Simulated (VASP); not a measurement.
# Al2Pt (Fm-3m) in VASP: a series of runs

The runs below take Al2Pt through single point, with PBE.

All numbers are computed with VASP 6.6.1; they aren't measurements. Logs are shortened: lines on timing, memory, paths and dates and some standing lists are left out, and cuts for length are marked.

**1. The cell of the first run**

The structure is cubic, space group Fm-3m (No. 225). Conventional cell: a = 5.825 Å, b = 5.825 Å, c = 5.825 Å, α = 90.00°, β = 90.00°, γ = 90.00°. Within 3.3 Å of Al (site symmetry -43m) lie 4 Pt at 2.52 Å and 6 Al at 2.91 Å. Within 3.3 Å of Pt (site symmetry m-3m) lie 8 Al at 2.52 Å.

**2. Single point, PBE (16.47 Å³/atom)**

File INCAR:

```
PREC     = Accurate       # precision mode
ENCUT    = 500            # plane-wave cutoff, eV
EDIFF    = 1E-6           # SCF threshold, eV
ISMEAR   = 0              # smearing method
SIGMA    = 0.1            # smearing width, eV
LREAL    = False          # projectors in reciprocal space
LASPH    = True           # aspherical terms in the spheres
NELM     = 120            # most SCF steps
ALGO     = Normal         # electronic algorithm
ISIF     = 2              # what is computed and relaxed
LWAVE    = False          # write WAVECAR
LCHARG   = False          # write CHGCAR
GGA      = PE             # functional
NBANDS   = 15             # bands
GGA_COMPAT= False
```

File KPOINTS:

```
regular mesh
0
Gamma
  10 10 10
```

File POSCAR:

```
Al2Pt
1.0
    0.0000000000      2.9124182219      2.9124182219
    2.9124182219      0.0000000000      2.9124182219
    2.9124182219      2.9124182219      0.0000000000
Al Pt
2 1
Direct
    0.2500000000      0.2500000000      0.2500000000
    0.7500000000      0.7500000000      0.7500000000
    0.0000000000      0.0000000000      0.0000000000
```

Potentials or basis: VASP PAW PBE potentials, release 64 (Al, Pt).

Launch:

```sh
$ cat potpaw_PBE.64/Al/POTCAR potpaw_PBE.64/Pt/POTCAR > POTCAR
$ mpirun -np 1 vasp_std > vasp.out
```

OUTCAR:

```text
PREC = Accurate
   ENCUT = 500
   EDIFF = 1E-6
   ISMEAR = 0
   LREAL = False
   LASPH = True
   NELM = 120
   ISIF = 2
   GGA = PE

 ion  position               nearest neighbor table
   1  0.250  0.250  0.250-   3 2.52   3 2.52   3 2.52   3 2.52   2 2.91   2 2.91   2 2.91   2 2.91
                             2 2.91   2 2.91
   2  0.750  0.750  0.750-   3 2.52   3 2.52   3 2.52   3 2.52   1 2.91   1 2.91   1 2.91   1 2.91
                             1 2.91   1 2.91
   3  0.000  0.000  0.000-   2 2.52   2 2.52   2 2.52   1 2.52   2 2.52   1 2.52   1 2.52   1 2.52

  LATTYP: Found a face centered cubic cell.
 ALAT       =     5.8248364438

  Lattice vectors:

 A1 = (   0.0000000000,   2.9124182219,   2.9124182219)
 A2 = (   2.9124182219,   0.0000000000,   2.9124182219)
 A3 = (   2.9124182219,   2.9124182219,   0.0000000000)

Analysis of symmetry for initial positions (statically):
=====================================================================
 Subroutine PRICEL returns:
 Original cell was already a primitive cell.

 Routine SETGRP: Setting up the symmetry group for a
 face centered cubic supercell.

 Subroutine GETGRP returns: Found 48 space group operations
 (whereof 48 operations were pure point group operations)
 out of a pool of 48 trial point group operations.

The static configuration has the point symmetry O_h .

Analysis of symmetry for dynamics (positions and initial velocities):
=====================================================================
 Subroutine PRICEL returns:
 Original cell was already a primitive cell.

 Routine SETGRP: Setting up the symmetry group for a
 face centered cubic supercell.

 Subroutine GETGRP returns: Found 48 space group operations
 (whereof 48 operations were pure point group operations)
 out of a pool of 48 trial point group operations.

The dynamic configuration has the point symmetry O_h .

 Subroutine INISYM returns: Found 48 space group operations
 (whereof 48 operations are pure point group operations),
 and found     1 'primitive' translations

----------------------------------------------------------------------------------------

                                     Primitive cell

  volume of cell :      49.4073

  direct lattice vectors                    reciprocal lattice vectors
     0.000000000  2.912418222  2.912418222    -0.171678640  0.171678640  0.171678640
     2.912418222  0.000000000  2.912418222     0.171678640 -0.171678640  0.171678640
     2.912418222  2.912418222  0.000000000     0.171678640  0.171678640 -0.171678640

  length of vectors
     4.118781349  4.118781349  4.118781349     0.297356127  0.297356127  0.297356127

  position of ions in fractional coordinates (direct lattice)
     0.250000000  0.250000000  0.250000000
     0.750000000  0.750000000  0.750000000
     0.000000000  0.000000000  0.000000000

  ion indices of the primitive-cell ions
   primitive index   ion index
                 1           1
                 2           2
                 3           3

----------------------------------------------------------------------------------------

 KPOINTS: regular mesh

Automatic generation of k-mesh.
 Grid dimensions read from file:
 generate k-points for:   10   10   10

 Generating k-lattice:

  Cartesian coordinates                     Fractional coordinates (reciprocal lattice)
    -0.017167864  0.017167864  0.017167864     0.100000000  0.000000000  0.000000000
     0.017167864 -0.017167864  0.017167864     0.000000000  0.100000000  0.000000000
     0.017167864  0.017167864 -0.017167864     0.000000000  0.000000000  0.100000000

  Length of vectors
     0.029735613  0.029735613  0.029735613

  Shift w.r.t. Gamma in fractional coordinates (k-lattice)
     0.000000000  0.000000000  0.000000000

 Subroutine IBZKPT returns following result:
 ===========================================

 Found     47 irreducible k-points:

 Following reciprocal coordinates:
            Coordinates               Weight
  0.000000  0.000000  0.000000      1.000000
  0.100000  0.000000  0.000000      8.000000
  0.200000  0.000000  0.000000      8.000000
  0.300000  0.000000  0.000000      8.000000
  0.400000  0.000000  0.000000      8.000000
  0.500000  0.000000  0.000000      4.000000
[... 16 lines left out ...]
  0.300000  0.300000  0.000000      6.000000
  0.400000  0.300000  0.000000     24.000000
 [... further k-points ...]
   k-points           NKPTS =     47   k-points in BZ     NKDIM =     47   number of bands    NBANDS=     15
   number of dos      NEDOS =    301   number of ions     NIONS =      3
   total plane-waves  NPLWV =  27000
   dimension x,y,z NGX =    30 NGY =   30 NGZ =   30
   dimension x,y,z NGXF=    60 NGYF=   60 NGZF=   60
   ions per type =               2   1
   NGX,Y,Z   is equivalent  to a cutoff of  12.11, 12.11, 12.11 a.u.
   NGXF,Y,Z  is equivalent  to a cutoff of  24.22, 24.22, 24.22 a.u.
 SYSTEM =  unknown system
   PREC   = accura    normal or accurate (medium, high low for compatibility)
   ISTART =      0    job   : 0-new  1-cont  2-samecut
   ICHARG =      2    charge: 1-file 2-atom 10-const
   ISPIN  =      1    spin polarized calculation?
   LNONCOLLINEAR =      F non collinear calculations
   LSORBIT =      F    spin-orbit coupling
   LASPH  =      T    aspherical Exc in radial PAW
   ENCUT  =  500.0 eV  36.75 Ry    6.06 a.u.   7.51  7.51  7.51*2*pi/ulx,y,z
   NELM   =    120;   NELMIN=  2; NELMDL= -5     # of ELM steps
   EDIFF  = 0.1E-05   stopping-criterion for ELM
   LREAL  =      F    real-space projection
   EDIFFG = 0.1E-04   stopping-criterion for IOM
   NSW    =      0    number of steps for IOM
   IBRION =     -1    ionic relax: 0-MD 1-quasi-New 2-CG
   NFREE  =      0    steps in history (QN), initial steepest desc. (CG)
   ISIF   =      2    stress and relaxation
   ISYM   =      2    0-nonsym 1-usesym 2-fastsym
   POTIM  = 0.5000    time-step for ionic-motion
   TEBEG  =    0.0;   TEEND  =   0.0 temperature during run
   PSTRESS=    0.0 pullay stress
   NELECT =      16.0000    total number of electrons
   NUPDOWN=      -1.0000    fix difference up-down
   EMIN   =  10.00;   EMAX   =-10.00  energy-range for DOS
   EFERMI =   0.00;   METHOD = LEGACY
   ISMEAR =     0;   SIGMA  =   0.10  broadening in eV -4-tet -1-fermi 0-gaus
   EFERMI_NEDOS =   21; number of points for ismear=-14 and -15
   IALGO  =     38    algorithm
   IMIX   =      4    mixing-type and parameters
     AMIX     =   0.40;   BMIX     =  1.00
     AMIX_MAG =   1.60;   BMIX_MAG =  1.00
  volume/ion in A,a.u.               =      16.47       111.14
  Fermi-wavevector in a.u.,A,eV,Ry     =   1.124219  2.124467 17.195986  1.263869
  Thomas-Fermi vector in A             =   2.260890
   LORBIT       =      0    0 simple, 1 ext, 2 COOP (PROOUT), +10 PAW based schemes
   GGA     = PE    functional components
   LHFCALC =     F    Hartree Fock is set to
   AEXX    =    0.0000 exact exchange contribution
   IVDW    =     0    specifies the selected vdW correction
   LEPSILON=     F    determine dielectric tensor
   LRPA    =     F    only Hartree local field effects (RPA)
 non-spin polarized calculation
 Gauss-broadening in eV      SIGMA  =   0.10
  energy-cutoff  :      500.00
  volume of cell :       49.41
 maximum number of plane-waves:      1279
   NGX = 15   NGY = 15   NGZ = 15

 number of electron      16.0000000 magnetization

 Free energy of the ion-electron system (eV)
  ---------------------------------------------------
  ext. energy  EPLUGINS =         0.00000000
  ---------------------------------------------------
  free energy    TOTEN  =       -16.17975747 eV

  energy without entropy =      -16.17447348  energy(sigma->0) =      -16.17711548

 E-fermi :   8.4151     XC(G=0): -10.8933

 val. band max:        8.3798553475   @ k =   0.5000   0.3000   0.1000
 cond. band min:       8.5184261294   @ k =   0.5000   0.2000   0.0000
 fundamental gap:      0.1385707819
 Fermi energy:         8.4150809344

 k-point     1 :       0.0000    0.0000    0.0000
  band No.  band energies     occupation
      1      -2.1158      2.00000
      2       3.1388      2.00000
      3       3.1388      2.00000
      4       3.1388      2.00000
      5       4.5440      2.00000
      6       4.5440      2.00000
      7      11.7183      0.00000
      8      12.2802      0.00000
      9      12.2802      0.00000
     10      12.2802      0.00000
     11      14.0880      0.00000
     12      14.0880      0.00000
     13      14.0880      0.00000
     14      14.9235      0.00000
     15      14.9235      0.00000

 k-point     2 :       0.1000    0.0000    0.0000
  band No.  band energies     occupation
      1      -1.9732      2.00000
      2       3.0585      2.00000
      3       3.1871      2.00000
      4       3.1871      2.00000
      5       4.5270      2.00000
      6       4.5270      2.00000
      7      10.6686      0.00000
      8      11.9257      0.00000
      9      11.9257      0.00000
     10      11.9387      0.00000
     11      14.4853      0.00000
     12      14.4853      0.00000
     13      14.5636      0.00000
     14      14.6609      0.00000
     15      14.6609      0.00000

 k-point     3 :       0.2000    0.0000    0.0000
  band No.  band energies     occupation
      1      -1.5559      2.00000
      2       2.8543      2.00000
      3       3.3039      2.00000
      4       3.3039      2.00000
      5       4.5106      2.00000
      6       4.5106      2.00000
      7       8.5289      0.10753
      8      11.1764      0.00000
      9      11.1764      0.00000
     10      12.2914      0.00000
     11      14.1884      0.00000
     12      14.2349      0.00000
     13      14.2349      0.00000
     14      15.3878      0.00000
     15      15.3878      0.00000

 k-point     4 :       0.3000    0.0000    0.0000
  band No.  band energies     occupation
      1      -0.9052      2.00000
      2       2.5953      2.00000
      3       3.4133      2.00000
      4       3.4133      2.00000
      5       4.5702      2.00000
      6       4.5702      2.00000
      7       6.6032      2.00000
      8      10.3530      0.00000
      9      10.3530      0.00000
     10      12.4554      0.00000
     11      13.9523      0.00000
     12      13.9523      0.00000
     13      14.0490      0.00000
     14      16.5189      0.00000
     15      16.5189      0.00000
[... 307 lines left out ...]
 k-point    22 :      -0.2000    0.2000    0.0000
  band No.  band energies     occupation
      1      -0.6664      2.00000
      2       2.5581      2.00000
      3       3.3709      2.00000
      4       3.6003      2.00000
      5       4.2835      2.00000
      6       4.7634      2.00000
      7       6.8533      2.00000
      8       8.0839      2.00000
      9      10.6779      0.00000
     10      12.6654      0.00000
     11      13.8812      0.00000
     12      14.1852      0.00000
     13      15.2590      0.00000
     14      15.5174      0.00000
     15      16.8110      0.00000

 k-point    23 :       0.3000    0.3000    0.0000
  band No.  band energies     occupation
      1      -0.4403      2.00000
      2       2.4263      2.00000
      3       3.7854      2.00000
      4       3.7885      2.00000
      5       3.7885      2.00000
      6       4.8863      2.00000
      7       7.3985      2.00000
      8       8.2777      1.94799
      9       8.2777      1.94799
     10      11.8228      0.00000
     11      12.1173      0.00000
     12      16.7776      0.00000
     13      16.7776      0.00000
     14      17.0459      0.00000
     15      17.0900      0.00000

 k-point    24 :       0.4000    0.3000    0.0000
  band No.  band energies     occupation
      1       0.2064      2.00000
      2       2.2915      2.00000
      3       3.4702      2.00000
      4       3.9694      2.00000
      5       4.1614      2.00000
      6       4.9458      2.00000
      7       6.0184      2.00000
      8       7.7674      2.00000
      9       7.7966      2.00000
     10      11.9060      0.00000
     11      12.4079      0.00000
     12      16.0942      0.00000
     13      16.9736      0.00000
     14      17.7742      0.00000
     15      18.2727      0.00000

 [... further k-points ...]
[... 5 lines left out ...]
  --------------------------------------------------------------------------------------
  -------------------------------------------------------------------------------------
  Total        2.7860825      2.7860825      2.7860825     -0.0000000      0.0000000      0.0000000
  in kB       90.3469170     90.3469170     90.3469170     -0.0000000      0.0000000      0.0000000
  external PRESSURE =      90.3469170 kB  Pullay stress =       0.0000000 kB

 VOLUME and BASIS-vectors are now :
 -----------------------------------------------------------------------------
  energy-cutoff  :      500.00
  volume of cell :       49.41
      direct lattice vectors                 reciprocal lattice vectors
     0.000000000  2.912418222  2.912418222    -0.171678640  0.171678640  0.171678640
     2.912418222  0.000000000  2.912418222     0.171678640 -0.171678640  0.171678640
     2.912418222  2.912418222  0.000000000     0.171678640  0.171678640 -0.171678640

 POSITION                                       TOTAL-FORCE (eV/Angst)
 -----------------------------------------------------------------------------------
      1.45621      1.45621      1.45621        -0.000000     -0.000000     -0.000000
      4.36863      4.36863      4.36863         0.000000      0.000000      0.000000
      0.00000      0.00000      0.00000         0.000000      0.000000      0.000000
 -----------------------------------------------------------------------------------
    total drift:                                0.000000     -0.000000     -0.000000

  FREE ENERGIE OF THE ION-ELECTRON SYSTEM (eV)
  ---------------------------------------------------
  free  energy   TOTEN  =       -16.1797574700 eV

  energy  without entropy=      -16.1744734834  energy(sigma->0) =      -16.17711548
```

It took 13 s on 1 thread of AMD EPYC 9R45 (Zen 5), shared host; peak memory 0.16 GiB.

What came out:

| Item | Value |
| --- | --- |
| Free energy | -16.1798 eV |
| Pressure | 9.0 GPa |
| Band gap on the k mesh | zero (bands 8 and 9 overlap by 5.54 eV) |

Levels at points of the mesh, in eV from the Fermi level:
| k point | band 4 | band 5 | band 6 | band 7 | band 8 | band 9 | band 10 | band 11 | band 12 | band 13 |
| --- | --- | --- | --- | --- | --- | --- | --- | --- | --- | --- |
| (0.00, 0.00, 0.00) | -5.28 | -3.87 | -3.87 | 3.30 | 3.87 | 3.87 | 3.87 | 5.67 | 5.67 | 5.67 |
| (0.50, 0.00, 0.00) | -4.95 | -3.84 | -3.63 | -3.63 | 1.03 | 1.03 | 3.87 | 5.35 | 5.35 | 5.81 |
| (0.50, 0.50, 0.00) | -3.94 | -3.94 | -3.54 | -3.33 | -1.68 | -1.68 | 3.46 | 3.46 | 8.10 | 11.17 |

Caveat: the cell stands under pressure; spin-orbit coupling is left out, which moves the levels of the heavy elements.

**3. Single point, PBE (16.99 Å³/atom)**

This run uses another cell than the first one, of 16.99 Å³/atom.

File INCAR:

```
ALGO = Normal ; EDIFF = 1E-6
ENCUT = 500 ; GGA = PE
GGA_COMPAT = False ; ISIF = 2
ISMEAR = 0 ; LASPH = True
LCHARG = True ; LELF = True
LREAL = False ; LVHAR = True
LWAVE = False ; NBANDS = 15
NELM = 120 ; PREC = Accurate
SIGMA = 0.1
```

File KPOINTS:

```
k-points
0
Gamma
  10 10 10
```

File POSCAR:

```
Al2Pt
1.0
    0.0000000000      2.9430775089      2.9430775089
    2.9430775089      0.0000000000      2.9430775089
    2.9430775089      2.9430775089      0.0000000000
Al Pt
2 1
Direct
    0.2500000000      0.2500000000      0.2500000000
    0.7500000000      0.7500000000      0.7500000000
    0.0000000000      0.0000000000      0.0000000000
```

Potentials or basis: VASP PAW PBE potentials, release 64 (Al, Pt).

Launch:

```sh
$ cat potpaw_PBE.64/Al/POTCAR potpaw_PBE.64/Pt/POTCAR > POTCAR
$ mpirun -np 1 vasp_std > vasp.out
```

OUTCAR:

```text
EDIFF = 1E-6
   ENCUT = 500
   GGA = PE
   ISIF = 2
   ISMEAR = 0
   LASPH = True
   LREAL = False
   NELM = 120
   PREC = Accurate

 ion  position               nearest neighbor table
   1  0.250  0.250  0.250-   3 2.55   3 2.55   3 2.55   3 2.55   2 2.94   2 2.94   2 2.94   2 2.94
                             2 2.94   2 2.94
   2  0.750  0.750  0.750-   3 2.55   3 2.55   3 2.55   3 2.55   1 2.94   1 2.94   1 2.94   1 2.94
                             1 2.94   1 2.94
   3  0.000  0.000  0.000-   2 2.55   2 2.55   2 2.55   1 2.55   2 2.55   1 2.55   1 2.55   1 2.55
[... 621 lines left out ...]
     13      16.4242      0.00000
     14      17.1480      0.00000
     15      17.7720      0.00000

 [... further k-points ...]
[... 5 lines left out ...]
  --------------------------------------------------------------------------------------
  -------------------------------------------------------------------------------------
  Total        1.2929604      1.2929604      1.2929604      0.0000000     -0.0000000      0.0000000
  in kB       40.6312998     40.6312998     40.6312998      0.0000000     -0.0000000      0.0000000
  external PRESSURE =      40.6312998 kB  Pullay stress =       0.0000000 kB

 VOLUME and BASIS-vectors are now :
 -----------------------------------------------------------------------------
  energy-cutoff  :      500.00
  volume of cell :       50.98
      direct lattice vectors                 reciprocal lattice vectors
     0.000000000  2.943077509  2.943077509    -0.169890191  0.169890191  0.169890191
     2.943077509  0.000000000  2.943077509     0.169890191 -0.169890191  0.169890191
     2.943077509  2.943077509  0.000000000     0.169890191  0.169890191 -0.169890191

 POSITION                                       TOTAL-FORCE (eV/Angst)
 -----------------------------------------------------------------------------------
      1.47154      1.47154      1.47154         0.000000     -0.000000      0.000000
      4.41462      4.41462      4.41462        -0.000000      0.000000     -0.000000
      0.00000      0.00000      0.00000        -0.000000     -0.000000     -0.000000
 -----------------------------------------------------------------------------------
    total drift:                                0.000000     -0.000000     -0.000000

  FREE ENERGIE OF THE ION-ELECTRON SYSTEM (eV)
  ---------------------------------------------------
  free  energy   TOTEN  =       -16.2439029258 eV

  energy  without entropy=      -16.2388486719  energy(sigma->0) =      -16.24137580
```

Wall time 14 s (1 thread of AMD EPYC 9R45 (Zen 5), shared host); peak memory 0.16 GiB.

What came out:

* Free energy: -16.2439 eV
* Pressure: 4.1 GPa
* Band gap on the k mesh: zero (bands 8 and 9 overlap by 5.46 eV)

Levels at points of the mesh, in eV from the Fermi level:
| k point | band 5 | band 6 | band 7 | band 8 | band 9 | band 10 | band 11 | band 12 |
| --- | --- | --- | --- | --- | --- | --- | --- | --- |
| (0.00, 0.00, 0.00) | -3.73 | -3.73 | 3.06 | 3.85 | 3.85 | 3.85 | 5.49 | 5.49 |
| (0.50, 0.00, 0.00) | -3.73 | -3.50 | -3.50 | 1.03 | 1.03 | 3.81 | 5.22 | 5.22 |
| (0.50, 0.50, 0.00) | -3.81 | -3.44 | -3.22 | -1.61 | -1.61 | 3.24 | 3.42 | 8.09 |

Caveat: the cell stands under pressure; spin-orbit coupling is left out, which moves the levels of the heavy elements.

[end of part 1 of 2]

The gap in the log of VASP goes by the Fermi energy; the results here count the filled bands.